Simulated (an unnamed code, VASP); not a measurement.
# One calculation of AlIn3Sb2, two programs

Contents of INCAR:

```
ALGO = Fast
EDIFF = 1E-6
EDIFFG = -0.01
ENCUT = 600
GGA = PE
IBRION = 2
ISIF = 3
ISMEAR = 0
LASPH = True
LCHARG = False
LREAL = False
LWAVE = False
NELM = 60
NSW = 100
PREC = Accurate
SIGMA = 0.1
```

Contents of KPOINTS:

```
k-points
0
Gamma
  6 6 8
```

Contents of POSCAR:

```
AlIn3Sb2
1.0
    5.9374023668      0.0000000000      0.0000000000
   -2.9687011834      5.1419412821      0.0000000000
    0.0000000000      0.0000000000      5.8144395907
Al In Sb
1 3 2
Direct
    0.0000000000      0.0000000000      0.5000000000
    0.5000000000      0.0000000000      0.0000000000
    0.0000000000      0.5000000000      0.0000000000
    0.5000000000      0.5000000000      0.0000000000
    0.3333333333      0.6666666667      0.5000000000
    0.6666666667      0.3333333333      0.5000000000
```

Input for the unnamed code:

```yaml
crystal:
  lattice:
    - [5.9374023668, 0.0, 0.0]
    - [-2.9687011834, 5.1419412821, 0.0]
    - [0.0, 0.0, 5.8144395907]
  atoms:
    - { symbol: Al, position: [0.0, 0.0, 0.5] }
    - { symbol: In, position: [0.5, 0.0, 0.0] }
    - { symbol: In, position: [0.0, 0.5, 0.0] }
    - { symbol: In, position: [0.5, 0.5, 0.0] }
    - { symbol: Sb, position: [0.3333333333, 0.6666666667, 0.5] }
    - { symbol: Sb, position: [0.6666666667, 0.3333333333, 0.5] }
basis:
  ecutwfc: 420
kpoints:
  mp_grid: { grid: [6, 6, 8] }
hamiltonian:
  xc: pbe
scf:
  occupations: { method: gaussian, width: 0.1 }
output:
  forces: true
  stress: true
  eigenvalues: true
  write_density: true
  write_potential: true
  elf: true
  volumetric_format: npy
relax:
  adjacent_minimum: "off"
  f_tol: 0.01
  max_steps: 80
  cell: { stress_tol: 0.05 }
```

Alike in both runs: task relaxation of cell and atoms; functional PBE; k mesh 6 × 6 × 8; occupations gaussian, width 0.1 eV; no spin polarisation.

```csv
,VASP,unnamed code
version,VASP 6.6.1,unnamed code
potentials or method,"VASP PAW PBE potentials, release 64 (Al, In_d, Sb)","scalar-relativistic, plane waves, PAW"
plane-wave cutoff (eV),600,420
valence electrons in the cell,52,72
```

VASP gave:

| Quantity | Value |
| --- | --- |
| gap on the k mesh at the Fermi level, each at its own relaxed structure (eV) | none |
| relaxed volume (Å³/atom) | 29.61 |
| relaxed length of the cell vector where the two differ most in proportion (Å) | 5.924 |

Problem. Which values does the unnamed code return?

Solution. gap on the k mesh at the Fermi level, each at its own relaxed structure (eV): none; relaxed volume (Å³/atom): 29.63; relaxed length of the cell vector where the two differ most in proportion (Å): 5.926.

A gap of «none» marks a metal or a gap that the smearing closes. VASP's potentials hold 52 valence electrons a cell and the unnamed code's 72, so a difference there can come from the potentials and not from the codes.

Spin-orbit coupling is off throughout.

Time and hardware:

|  | unnamed code | VASP |
| --- | --- | --- |
| wall time | 80 s | not given |
| run on | 1 thread | 1 core |
| processor | AMD EPYC 7R43 (Zen 3) | Intel Xeon 8259CL |
| launch command | `dft run input.yaml --threads 1 --pin off --max-ram 2560MiB --backend cpu --events-out ev --progress --plain --runs-dir out` | `mpirun -np 1 vasp_std > vasp.out` |

Each run was timed once on a host shared with other jobs, which can slow it. The unnamed code's time covers its whole relaxation, of 4 steps. The unnamed code was a development build.
